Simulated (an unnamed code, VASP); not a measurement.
# Ta2N: VASP beside the unnamed code

File INCAR:

```
PREC = Accurate ; ENCUT = 520
EDIFF = 1E-6 ; ISMEAR = 0
SIGMA = 0.15 ; LREAL = F
LASPH = T ; NELM = 60
ALGO = Fast ; ISIF = 2
LWAVE = F ; LCHARG = F
GGA = PS ; NBANDS = 20
```

The input KPOINTS:

```
Automatic mesh
0
Gamma
  15 15 8
```

File POSCAR:

```
Ta2N
1.0
    3.0782595490     -0.1616086263      0.0000000000
   -1.6790869503      2.7466552820      0.0000000000
    0.0000000000      0.0000000000      5.1616082426
Ta N
2 1
Direct
    0.6666666667      0.3333333333      0.7463700642
    0.3333333333      0.6666666667      0.2536299358
    0.0000000000      0.0000000000      0.0000000000
```

Input for the unnamed code:

```yaml
crystal:
  lattice:
    - [3.078259549, -0.1616086263, 0.0]
    - [-1.6790869503, 2.746655282, 0.0]
    - [0.0, 0.0, 5.1616082426]
  atoms:
    - { symbol: Ta, position: [0.6666666667, 0.3333333333, 0.7463700642] }
    - { symbol: Ta, position: [0.3333333333, 0.6666666667, 0.2536299358] }
    - { symbol: "N", position: [0.0, 0.0, 0.0] }
basis:
  ecutwfc: 520.0
kpoints:
  mp_grid: { grid: [15, 15, 8] }
hamiltonian:
  xc: pbesol
  pseudopotentials: { kind: paw, paw: { folder: soft_1 } }
scf:
  occupations: { method: gaussian, width: 0.15 }
output:
  forces: true
  stress: true
  eigenvalues: true
```

Change from the starting cell: engineering shear strain xy -0.1050, normal strain along z +0.0700.

Alike in both runs: task single point; functional PBEsol; k mesh 15 × 15 × 8; occupations gaussian, width 0.15 eV; no spin polarisation.

|  | VASP | unnamed code |
| --- | --- | --- |
| version | VASP 6.6.1 | unnamed code |
| potentials or method | VASP PAW PBE potentials, release 64 (Ta_pv, N) | scalar-relativistic, plane waves, PAW |
| plane-wave cutoff (eV) | 520 | 520 |
| valence electrons in the cell | 27 | 31 |

```tsv
	VASP	unnamed code	unnamed code less VASP
gap on the k mesh at the Fermi level (eV)	none	none	-
pressure (GPa)	-14.5	-15.0	-0.46
traceless stress, the component that is largest in VASP (GPa)	13.37	13.33	-0.037
rms of the force components (eV/Å)	0.145	0.124	-0.0207
```

VASP's potentials were made for PBE, not for PBEsol, and the unnamed code warns of the same on its side. Atom by atom the forces differ by 0.022 eV/Å (rms over components). A gap of «none» marks a metal or a gap that the smearing closes. The functional is the same, so the differences come from potentials, cutoffs and numerics. VASP's potentials hold 27 valence electrons a cell and the unnamed code's 31, so a difference there can come from the potentials and not from the codes.

Spin-orbit coupling is off throughout.

Run times:

|  | VASP | unnamed code |
| --- | --- | --- |
| wall time | not given | 13 s |
| run on | 1 core | 2 threads |
| processor | virtual AMD Turin | Intel Xeon 6975P-C (Granite Rapids) |
| launch command | `mpirun -np 1 vasp_std > vasp.out` | `dft run input.yaml --threads 2 --pin off --max-ram 4096MiB --backend cpu --events-out ev --progress --plain --runs-dir out` |

Each run was timed once on a host shared with other jobs, which can slow it. A time includes anything else that the run computed. The unnamed code was a development build.
